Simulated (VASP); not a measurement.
A run of VASP 6.6.1 is set up as follows.

Contents of INCAR:

```
PREC     = Accurate       # precision mode
ENCUT    = 820            # plane-wave cutoff, eV
EDIFF    = 1E-6           # SCF threshold, eV
ISMEAR   = 0              # smearing method
SIGMA    = 0.02           # smearing width, eV
LREAL    = F              # projectors in reciprocal space
LASPH    = T              # aspherical terms in the spheres
NELM     = 120            # most SCF steps
ALGO     = Normal         # electronic algorithm
ISIF     = 2              # what is computed and relaxed
LWAVE    = F              # write WAVECAR
LCHARG   = F              # write CHGCAR
GGA      = PS             # functional
NBANDS   = 53             # bands
GGA_COMPAT= F
```

KPOINTS

```
Automatic mesh
0
Gamma
  8 8 8
```

POSCAR

```
Cu2O
1.0
    4.1816697610      0.0000000000      0.0000000000
    0.0000000000      4.1816697610      0.0000000000
    0.0000000000      0.0000000000      4.1816697610
Cu O
4 2
Direct
    0.2500000000      0.2500000000      0.2500000000
    0.2500000000      0.7500000000      0.7500000000
    0.7500000000      0.7500000000      0.2500000000
    0.7500000000      0.2500000000      0.7500000000
    0.0000000000      0.0000000000      0.0000000000
    0.5000000000      0.5000000000      0.5000000000
```

Potentials or basis: VASP PAW PBE potentials, release 64 (Cu_sv_GW, O).

Launch:

```bash
$ cat potpaw_PBE.64/Cu_sv_GW/POTCAR potpaw_PBE.64/O/POTCAR > POTCAR
$ mpirun -np 1 vasp_std > vasp.out
```

Problem. What does it give for the band gap on the k mesh?

Solution. 0.64 eV.

Problem. Estimate the pressure.

Solution. 3.2 GPa.

Caveat: the cell stands under pressure; semilocal functionals underestimate gaps, and a narrow one can read as zero; the PAW data sets were made with another functional, which shifts forces and pressure a little. A k mesh can miss the band edges.

Time and hardware: the PBEsol single point behind this (6 atoms in its input) needed 6.8 min of wall time on one MPI rank of AMD EPYC 7R13 (Zen 3). The host was shared with other jobs, which can slow a run.
